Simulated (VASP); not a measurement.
# TiBrF3 (P6_3mc) in VASP: single point with PBE

Aim: the single point of TiBrF3 with PBE.

Program: VASP 6.6.1. These are calculated values, not measurements. Logs are shortened: lines on timing, memory, paths and dates and some standing lists are left out, and cuts for length are marked.

### 1 The cell of the first run

The structure is hexagonal, space group P6_3mc (No. 186). Conventional cell: a = 6.846 Å, b = 6.846 Å, c = 5.349 Å, α = 90.00°, β = 90.00°, γ = 120.00°. Ti (site symmetry 3m) has 6 F at 1.97 Å and 2 Ti at 2.67 Å within 2.7 Å. Within 4.8 Å of Br (site symmetry 3m) lie 12 F at 3.46 to 3.67 Å and 6 Ti at 4.17 Å and 6 Br at 4.77 Å. Within 2.6 Å of F (site symmetry m) lie 2 Ti at 1.97 Å and 2 F at 2.51 Å.

The cell was generated, and may not be a known phase.

### 2 Single point, PBE, collinear spin

INCAR reads:

```
SYSTEM = TiBrF3
PREC = Accurate
ENCUT = 600
EDIFF = 1E-6
ISMEAR = 0
SIGMA = 0.15
LREAL = .False.
LASPH = .True.
NELM = 200
ALGO = Normal
ISIF = 2
LWAVE = .False.
LCHARG = .True.
ISPIN = 2
MAGMOM = 1 1 0 0 0 0 0 0 0 0
LORBIT = 11
LMAXMIX = 4
GGA = PE
LELF = .True.
LVHAR = .True.
NBANDS = 55
GGA_COMPAT = .False.
```

KPOINTS reads:

```
regular mesh
0
Gamma
  3 3 3
  0 0 0
```

POSCAR reads:

```
TiBrF3
1.0
    6.8464085400      0.0000000000      0.0000000000
   -3.4232042700      5.9291637203      0.0000000000
    0.0000000000      0.0000000000      5.3490920543
Ti Br F
2 2 6
Direct
    0.0000000000      0.0000000000      0.4907042968
    0.0000000000      0.0000000000      0.9907042968
    0.6666666667      0.3333333333      0.7396934592
    0.3333333333      0.6666666667      0.2396934592
    0.8778680073      0.1221319927      0.2407017480
    0.7557360147      0.8778680073      0.7407017480
    0.1221319927      0.2442639853      0.7407017480
    0.8778680073      0.7557360147      0.2407017480
    0.1221319927      0.8778680073      0.7407017480
    0.2442639853      0.1221319927      0.2407017480
```

Potentials or basis: VASP PAW PBE potentials, release 64 (Ti_sv, Br, F).

On the command line:

```sh
> cat potpaw_PBE.64/Ti_sv/POTCAR potpaw_PBE.64/Br/POTCAR potpaw_PBE.64/F/POTCAR > POTCAR
> mpirun -np 1 vasp_std > vasp.out
```

OUTCAR:

```text
SYSTEM = TiBrF3
   PREC = Accurate
   ENCUT = 600
   EDIFF = 1E-6
   ISMEAR = 0
   LREAL = .False.
   LASPH = .True.
   NELM = 200
   ISIF = 2
   ISPIN = 2
   LORBIT = 11
   GGA = PE

 ion  position               nearest neighbor table
   1  0.000  0.000  0.491-   7 1.97   6 1.97   9 1.97   8 1.97  10 1.97   5 1.97   2 2.67   2 2.67

   2  0.000  0.000  0.991-   8 1.97  10 1.97   5 1.97   7 1.97   6 1.97   9 1.97   1 2.67   1 2.67

   3  0.667  0.333  0.740-
   4  0.333  0.667  0.240-
   5  0.878  0.122  0.241-   2 1.97   1 1.97
   6  0.756  0.878  0.741-   1 1.97   2 1.97
   7  0.122  0.244  0.741-   1 1.97   2 1.97
   8  0.878  0.756  0.241-   2 1.97   1 1.97
   9  0.122  0.878  0.741-   1 1.97   2 1.97
  10  0.244  0.122  0.241-   2 1.97   1 1.97

  LATTYP: Found a hexagonal cell.
 ALAT       =     6.8464085400
 C/A-ratio  =     0.7812989866

  Lattice vectors:

 A1 = (   6.8464085400,   0.0000000000,   0.0000000000)
 A2 = (  -3.4232042700,   5.9291637203,   0.0000000000)
 A3 = (   0.0000000000,   0.0000000000,   5.3490920543)

Analysis of symmetry for initial positions (statically):
=====================================================================
 Subroutine PRICEL returns:
 Original cell was already a primitive cell.

 Routine SETGRP: Setting up the symmetry group for a
 hexagonal supercell.

 Subroutine GETGRP returns: Found 12 space group operations
 (whereof  6 operations were pure point group operations)
 out of a pool of 24 trial point group operations.

The static configuration has the point symmetry C_3v.
 The point group associated with its full space group is C_6v.

Analysis of symmetry for dynamics (positions and initial velocities):
=====================================================================
 Subroutine PRICEL returns:
 Original cell was already a primitive cell.

 Routine SETGRP: Setting up the symmetry group for a
 hexagonal supercell.

 Subroutine GETGRP returns: Found 12 space group operations
 (whereof  6 operations were pure point group operations)
 out of a pool of 24 trial point group operations.

The dynamic configuration has the point symmetry C_3v.
 The point group associated with its full space group is C_6v.

Analysis of structural, dynamic, and magnetic symmetry:
=====================================================================
 Subroutine PRICEL returns:
 Original cell was already a primitive cell.

 Routine SETGRP: Setting up the symmetry group for a
 hexagonal supercell.

 Subroutine GETGRP returns: Found 12 space group operations
 (whereof  6 operations were pure point group operations)
 out of a pool of 24 trial point group operations.

The overall configuration has the point symmetry C_3v.
 The point group associated with its full space group is C_6v.

 Subroutine INISYM returns: Found 12 space group operations
 (whereof  6 operations are pure point group operations),
 and found     1 'primitive' translations

----------------------------------------------------------------------------------------

                                     Primitive cell

  volume of cell :     217.1382

  direct lattice vectors                    reciprocal lattice vectors
     6.846408540  0.000000000  0.000000000     0.146061982  0.084328925  0.000000000
    -3.423204270  5.929163720  0.000000000     0.000000000  0.168657849  0.000000000
     0.000000000  0.000000000  5.349092054     0.000000000  0.000000000  0.186947615

  length of vectors
     6.846408540  6.846408540  5.349092054     0.168657849  0.168657849  0.186947615

  position of ions in fractional coordinates (direct lattice)
     0.000000000  0.000000000  0.490704297
     0.000000000  0.000000000  0.990704297
     0.666666667  0.333333333  0.739693459
     0.333333333  0.666666667  0.239693459
     0.877868007  0.122131993  0.240701748
     0.755736015  0.877868007  0.740701748
     0.122131993  0.244263985  0.740701748
     0.877868007  0.755736015  0.240701748
     0.122131993  0.877868007  0.740701748
     0.244263985  0.122131993  0.240701748

  ion indices of the primitive-cell ions
   primitive index   ion index
                 1           1
                 2           2
                 3           3
                 4           4
                 5           5
                 6           6
                 7           7
                 8           8
                 9           9
                10          10

----------------------------------------------------------------------------------------

 KPOINTS: regular mesh

Automatic generation of k-mesh.
 Grid dimensions read from file:
 generate k-points for:    3    3    3

 Generating k-lattice:

  Cartesian coordinates                     Fractional coordinates (reciprocal lattice)
     0.048687327  0.028109642  0.000000000     0.333333333  0.000000000  0.000000000
     0.000000000  0.056219283  0.000000000     0.000000000  0.333333333  0.000000000
     0.000000000  0.000000000  0.062315872     0.000000000  0.000000000  0.333333333

  Length of vectors
     0.056219283  0.056219283  0.062315872

  Shift w.r.t. Gamma in fractional coordinates (k-lattice)
     0.000000000  0.000000000  0.000000000

 Subroutine IBZKPT returns following result:
 ===========================================

 Found      6 irreducible k-points:

 Following reciprocal coordinates:
            Coordinates               Weight
  0.000000  0.000000  0.000000      1.000000
  0.333333 -0.000000  0.000000      6.000000
  0.333333  0.333333  0.000000      2.000000
  0.000000  0.000000  0.333333      2.000000
  0.333333 -0.000000  0.333333     12.000000
  0.333333  0.333333  0.333333      4.000000
   k-points           NKPTS =      6   k-points in BZ     NKDIM =      6   number of bands    NBANDS=     55
   number of dos      NEDOS =    301   number of ions     NIONS =     10
   total plane-waves  NPLWV = 150528
   dimension x,y,z NGX =    56 NGY =   56 NGZ =   48
   dimension x,y,z NGXF=   112 NGYF=  112 NGZF=   96
   ions per type =               2   2   6
   NGX,Y,Z   is equivalent  to a cutoff of  13.60, 13.60, 14.92 a.u.
   NGXF,Y,Z  is equivalent  to a cutoff of  27.20, 27.20, 29.84 a.u.
 SYSTEM =  TiBrF3
   PREC   = accura    normal or accurate (medium, high low for compatibility)
   ISTART =      0    job   : 0-new  1-cont  2-samecut
   ICHARG =      2    charge: 1-file 2-atom 10-const
   ISPIN  =      2    spin polarized calculation?
   LNONCOLLINEAR =      F non collinear calculations
   LSORBIT =      F    spin-orbit coupling
   LASPH  =      T    aspherical Exc in radial PAW
   ENCUT  =  600.0 eV  44.10 Ry    6.64 a.u.  13.67 13.67 10.68*2*pi/ulx,y,z
   NELM   =    200;   NELMIN=  2; NELMDL= -5     # of ELM steps
   EDIFF  = 0.1E-05   stopping-criterion for ELM
   LREAL  =      F    real-space projection
   EDIFFG = 0.1E-04   stopping-criterion for IOM
   NSW    =      0    number of steps for IOM
   IBRION =     -1    ionic relax: 0-MD 1-quasi-New 2-CG
   NFREE  =      0    steps in history (QN), initial steepest desc. (CG)
   ISIF   =      2    stress and relaxation
   ISYM   =      2    0-nonsym 1-usesym 2-fastsym
   POTIM  = 0.5000    time-step for ionic-motion
   TEBEG  =    0.0;   TEEND  =   0.0 temperature during run
   PSTRESS=    0.0 pullay stress
   NELECT =      80.0000    total number of electrons
   NUPDOWN=      -1.0000    fix difference up-down
   EMIN   =  10.00;   EMAX   =-10.00  energy-range for DOS
   EFERMI =   0.00;   METHOD = LEGACY
   ISMEAR =     0;   SIGMA  =   0.15  broadening in eV -4-tet -1-fermi 0-gaus
   EFERMI_NEDOS =   21; number of points for ismear=-14 and -15
   IALGO  =     38    algorithm
   IMIX   =      4    mixing-type and parameters
     AMIX     =   0.40;   BMIX     =  1.00
     AMIX_MAG =   1.60;   BMIX_MAG =  1.00
  volume/ion in A,a.u.               =      21.71       146.53
  Fermi-wavevector in a.u.,A,eV,Ry     =   1.173616  2.217813 18.740321  1.377375
  Thomas-Fermi vector in A             =   2.310026
   LORBIT       =     11    0 simple, 1 ext, 2 COOP (PROOUT), +10 PAW based schemes
   GGA     = PE    functional components
   LHFCALC =     F    Hartree Fock is set to
   AEXX    =    0.0000 exact exchange contribution
   IVDW    =     0    specifies the selected vdW correction
   LEPSILON=     F    determine dielectric tensor
   LRPA    =     F    only Hartree local field effects (RPA)
 spin polarized calculation
 Gauss-broadening in eV      SIGMA  =   0.15
  energy-cutoff  :      600.00
  volume of cell :      217.14
 maximum number of plane-waves:      7299
 NGX is ok and might be reduce to    56
   NGX = 27   NGY = 27   NGZ = 21

 number of electron      79.9999993 magnetization       0.0332249

 number of electron      79.9999993 magnetization      -0.0015813

 Free energy of the ion-electron system (eV)
  ---------------------------------------------------
  ext. energy  EPLUGINS =         0.00000000
  ---------------------------------------------------
  free energy    TOTEN  =       -52.83824782 eV

  energy without entropy =      -52.62976434  energy(sigma->0) =      -52.73400608

 E-fermi :  -0.6642     XC(G=0):  -7.7485

 val. band max:       -0.7015190846   @ k =   0.3333  -0.0000   0.0000
 cond. band min:      -0.6597638757   @ k =   0.0000   0.0000   0.0000
 fundamental gap:      0.0417552089
 Fermi energy:        -0.6641845533

 spin component 1

 k-point     1 :       0.0000    0.0000    0.0000
  band No.  band energies     occupation
      1     -59.9584      1.00000
      2     -59.8426      1.00000
      3     -36.6272      1.00000
      4     -36.3391      1.00000
      5     -36.3391      1.00000
      6     -36.1276      1.00000
[... 44 lines left out ...]
     51       4.4627      0.00000
     52       7.8384      0.00000
[... 273 lines left out ...]
     51       6.7465      0.00000
     52       7.2664      0.00000
 Fermi energy:        -0.6641845533

 spin component 2

 k-point     1 :       0.0000    0.0000    0.0000
  band No.  band energies     occupation
      1     -59.9589      1.00000
      2     -59.8432      1.00000
      3     -36.6282      1.00000
      4     -36.3395      1.00000
      5     -36.3395      1.00000
      6     -36.1279      1.00000
[... 44 lines left out ...]
     51       4.4626      0.00000
     52       7.8383      0.00000
[... 273 lines left out ...]
     51       6.7463      0.00000
     52       7.2663      0.00000
 [bands above 52 left out]

------------------------ aborting loop because EDIFF is reached ----------------------------------------

  FORCE on cell =-STRESS in cart. coord.  units (eV):
  Direction    XX          YY          ZZ          XY          YZ          ZX
  --------------------------------------------------------------------------------------
  -------------------------------------------------------------------------------------
  Total        0.1485807      0.1485807     -0.5394485      0.0000000      0.0000000      0.0000000
  in kB        1.0963185      1.0963185     -3.9803776      0.0000000      0.0000000      0.0000000
  external PRESSURE =      -0.5959135 kB  Pullay stress =       0.0000000 kB

 VOLUME and BASIS-vectors are now :
 -----------------------------------------------------------------------------
  energy-cutoff  :      600.00
  volume of cell :      217.14
      direct lattice vectors                 reciprocal lattice vectors
     6.846408540  0.000000000  0.000000000     0.146061982  0.084328925  0.000000000
    -3.423204270  5.929163720  0.000000000     0.000000000  0.168657849  0.000000000
     0.000000000  0.000000000  5.349092054     0.000000000  0.000000000  0.186947615

 POSITION                                       TOTAL-FORCE (eV/Angst)
 -----------------------------------------------------------------------------------
      0.00000      0.00000      2.62482         0.000000     -0.000000     -0.001064
      0.00000      0.00000      5.29937         0.000000     -0.000000     -0.001064
      3.42320      1.97639      3.95669         0.000000     -0.000000      0.000365
     -0.00000      3.95278      1.28214         0.000000     -0.000000      0.000365
      5.59216      0.72414      1.28754        -0.076265      0.044031      0.000233
      2.16896      5.20502      3.96208        -0.076265     -0.044031      0.000233
      0.00000      1.44828      3.96208        -0.000000      0.088063      0.000233
      3.42320      4.48088      1.28754         0.000000     -0.088063      0.000233
     -2.16896      5.20502      3.96208         0.076265     -0.044031      0.000233
      1.25425      0.72414      1.28754         0.076265      0.044031      0.000233
 -----------------------------------------------------------------------------------
    total drift:                                0.000000      0.000000      0.002089

  FREE ENERGIE OF THE ION-ELECTRON SYSTEM (eV)
  ---------------------------------------------------
  free  energy   TOTEN  =       -52.8382478248 eV

  energy  without entropy=      -52.6297643363  energy(sigma->0) =      -52.73400608

 total charge

# of ion       s       p       d       tot
------------------------------------------
    1        2.178   6.214   1.714  10.106
    2        2.178   6.214   1.714  10.106
    3        1.619   3.134   0.001   4.754
    4        1.619   3.134   0.001   4.754
    5        1.743   4.330   0.000   6.074
    6        1.743   4.330   0.000   6.074
    7        1.743   4.330   0.000   6.074
    8        1.743   4.330   0.000   6.074
    9        1.743   4.330   0.000   6.074
   10        1.743   4.330   0.000   6.074
--------------------------------------------------
tot         18.055  44.678   3.430  66.163

 magnetization (x)

# of ion       s       p       d       tot
------------------------------------------
    1       -0.000  -0.000  -0.001  -0.001
    2       -0.000  -0.000  -0.001  -0.001
    3       -0.000  -0.000  -0.000  -0.000
    4       -0.000  -0.000  -0.000  -0.000
    5       -0.000  -0.000   0.000  -0.000
    6       -0.000  -0.000   0.000  -0.000
    7       -0.000  -0.000   0.000  -0.000
    8       -0.000  -0.000   0.000  -0.000
    9       -0.000  -0.000   0.000  -0.000
   10       -0.000  -0.000   0.000  -0.000
--------------------------------------------------
tot         -0.000  -0.000  -0.002  -0.002
```

Wall time 8.8 min (1 thread of AMD EPYC 9R45 (Zen 5), shared host); peak memory 0.54 GiB.

What came out:

```
Free energy                                           : -52.8382 eV
Pressure                                              : -0.1 GPa
Largest force                                         : 0.088 eV/Å
Band gap on the k mesh                                : zero (filled and empty bands overlap)
Net moment                                            : 0.00 μB per cell
Valence electrons inside the program's atomic spheres : Ti 10.11; Br 4.75; F 6.07
```

Forces on the atoms (eV/Å):
```
Ti   0.000  0.000 -0.001
Ti   0.000  0.000 -0.001
Br   0.000  0.000  0.000
Br   0.000  0.000  0.000
F   -0.076  0.044  0.000
F   -0.076 -0.044  0.000
F    0.000  0.088  0.000
F    0.000 -0.088  0.000
F    0.076 -0.044  0.000
F    0.076  0.044  0.000
```

Caveat: the k points lie up to 0.39 Å⁻¹ apart.

The gap in the log of VASP goes by the Fermi energy; the results here count the filled bands.